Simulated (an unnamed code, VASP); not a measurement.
# One calculation of CaB6, two programs

```
CELL_PARAMETERS angstrom
2.98087 0.00000 0.00000
0.00000 3.28158 0.00000
0.00000 0.00000 8.02571
ATOMIC_POSITIONS crystal
Ca 0.50000 0.50000 0.00000
B 0.00000 0.00000 0.61009
B 0.00000 0.00000 0.38991
B 0.50000 0.24424 0.31814
B 0.50000 0.75576 0.31814
B 0.50000 0.24424 0.68186
B 0.50000 0.75576 0.68186
```

Alike in both runs: functional PBE; k mesh 5 × 4 × 3; occupations gaussian, width 0.2 eV; no spin polarisation.

The unnamed code relaxed the structure, and its values are those at the end. VASP's run is a single point on that final structure, the one shown.

|  | VASP | unnamed code |
| --- | --- | --- |
| version | VASP 6.6.1 | unnamed code |
| potentials or method | VASP PAW PBE potentials, release 64 (Ca_sv, B) | scalar-relativistic, plane waves, PAW |
| plane-wave cutoff (eV) | 500 | 420 |
| valence electrons in the cell | 28 | 28 |

|  | VASP | unnamed code | unnamed code less VASP |
| --- | --- | --- | --- |
| gap on the k mesh at the Fermi level (eV) | none | none | - |
| pressure (GPa) | 0.0 | 0.0 | -0.07 |
| rms of the force components (eV/Å) | 0.022 | 0.024 | +0.0022 |

A gap of «none» marks a metal or a gap that the smearing closes.

The k mesh is coarse, so the values compare programs but aren't converged.

Time and hardware:

- unnamed code: 17 s of wall time on 1 thread of an Intel Xeon at 2.3 GHz, started by `dft run input.yaml --threads 1 --pin off --max-ram 2560MiB --backend cpu --events-out ev --progress --plain --runs-dir out`.

Each run was timed once on a shared host, so it is rough. The unnamed code's time covers its whole relaxation, of 12 steps. The unnamed code was a development build.
